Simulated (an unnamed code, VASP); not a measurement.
One calculation of AlCo, two programs

```
Co Al
1.0
     2.82212    0.00000    0.00000
     0.00000    3.99108    0.00000
     0.00000    0.00000   19.98660
Co Al
4 4
Direct
  0.00000 0.00000 0.35411
  0.00000 0.50000 0.45090
  0.00000 0.00000 0.54910
  0.00000 0.50000 0.64589
  0.50000 0.50000 0.34623
  0.50000 0.00000 0.44981
  0.50000 0.50000 0.55019
  0.50000 0.00000 0.65377
```

Alike in both runs: functional r2SCAN; k mesh 14 × 10 × 1; occupations methfessel-paxton of order 1, width 0.1 eV; no spin polarisation.

The unnamed code relaxed the structure, and its values are those at the end. VASP's run is a single point on that final structure, the one shown.

```csv
,VASP,unnamed code
version,VASP 6.6.1,unnamed code
potentials or method,"VASP PAW PBE potentials, release 64 (Co, Al), cutoff 520 eV","scalar-relativistic, plane waves, PAW"
valence electrons in the cell,48,80
```

```csv
,VASP,unnamed code,unnamed code less VASP
gap on the k mesh at the Fermi level (eV),none,none,-
rms of the force components (eV/Å),0.010,0.001,-0.0090
```

VASP's potentials were made for PBE, not for r2SCAN. A gap of «none» marks a metal or a gap that the smearing closes. VASP's potentials hold 48 valence electrons a cell and the unnamed code's 80, so a difference there can come from the potentials and not from the codes.

Run times:

- unnamed code: 166 s of wall time on 4 threads of an Intel Xeon Platinum 8375C (Ice Lake), started by `dft run input.yaml --threads 4 --pin off --max-ram 10240MiB --backend cpu --events-out ev --progress --plain --runs-dir out`.

Each time is that of a single run on a shared host, so it is rough. The unnamed code's time covers its whole relaxation, of 7 steps. The unnamed code was a development build.
